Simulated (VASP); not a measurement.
NiPt, 2 atoms in the cell. It takes space group R-3m (No. 166, trigonal). Conventional cell: a = 2.707 Å, b = 2.707 Å, c = 12.689 Å, α = 90.00°, β = 90.00°, γ = 120.00°. Ni (site symmetry -3m) has 6 Pt at 2.63 Å and 6 Ni at 2.71 Å within 3.5 Å. Within 3.5 Å of Pt (site symmetry -3m) lie 6 Ni at 2.63 Å and 6 Pt at 2.71 Å. 

| Property | Result |
| --- | --- |
| Program | VASP 6.6.1 |
| Task | single point |
| Functional | r2SCAN |
| Potentials or basis | VASP PAW PBE potentials, release 64 (Ni, Pt) |
| Cutoff | 660 eV |
| k mesh | 6 × 6 × 6 |
| Occupations | gaussian, width 0.1 eV |
| Spin | collinear spin, ferromagnetic start |
| Starting moments | [2.0, 0.0] μB |
| Dipole correction | no |
| Further INCAR settings | ALGO = Normal; EDIFF = 1e-06; NBANDS = 21 |

Potentials or basis: VASP PAW PBE potentials, release 64 (Ni, Pt).

Run with:

```bash
$ cat potpaw_PBE.64/Ni/POTCAR potpaw_PBE.64/Pt/POTCAR > POTCAR
$ cp INCAR.step1 INCAR
$ mpirun -np 1 vasp_std > vasp.out
$ cp INCAR.step2 INCAR
$ mpirun -np 1 vasp_std > vasp.out
```

Hardware: 1 thread of Intel(R) Xeon(R) Processor (Emerald Rapids) (shared host).

Task: Estimate the wall time of this run.

Result: Wall time 8.8 min on 1 thread of Intel(R) Xeon(R) Processor (Emerald Rapids), on a shared host, peak memory 0.35 GiB. Counts: k points 32.
